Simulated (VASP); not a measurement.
Se:

```
Se
1.0
    -2.91689    2.91689    1.59122
     2.91689   -2.91689    1.59122
     2.91689    2.91689   -1.59122
Se
2
Direct
  0.00000 0.00000 0.00000
  0.75000 0.25000 0.50000
```

| Property | Result |
| --- | --- |
| Program | VASP 6.6.1 |
| Task | relaxation of cell and atoms |
| Functional | r2SCAN |
| Potentials or basis | VASP PAW PBE potentials, release 64 (Se) |
| Cutoff | 600 eV |
| k mesh | 6 × 6 × 6 |
| Occupations | gaussian, width 0.1 eV |
| Spin | no spin polarisation |

At the start: pressure -9.2 GPa; volume 27.08 Å³/atom.

Task: How do energy, volume and symmetry change on relaxing?

Result: Over 6 steps the energy falls by 175.6 meV/atom and the volume is 22.55 Å³/atom (-16.7 %); space group I4_1/amd (No. 141, to 0.1 Å) before and after.

Step by step:
```
step  energy change (eV)  largest force (eV/Å)  pressure (GPa)  volume (Å³)
   1              0.0000                0.0000           -9.18        54.15
   2             -0.3273                0.0000            3.70        42.86
   3             -0.3470                0.0000            0.22        44.64
   4             -0.3469                0.0000           -0.07        44.82
   5             -0.3497                0.0000           -0.11        44.92
   6             -0.3512                0.0000           -0.08        45.10
```

Final structure:
```
Se
1.0
    -2.68746    2.68746    1.56118
     2.68746   -2.68746    1.56118
     2.68746    2.68746   -1.56118
Se
2
Direct
  0.00000 0.00000 0.00000
  0.75000 0.25000 0.50000
```

Caveat: the k points lie up to 0.39 Å⁻¹ apart in the final cell, too coarse for converged energies and pressures of a metal; the volume moved by over 15 % at a fixed basis, so the end points are rough; the PAW data sets were made with another functional, which shifts forces and pressure a little.

The r2SCAN cell relaxation behind this (2 atoms in its input) needed 18 min of wall time on one MPI rank of virtual AMD Turin. Launch command: `mpirun -np 1 vasp_std > vasp.out`. The host was shared with other jobs, which can slow a run.
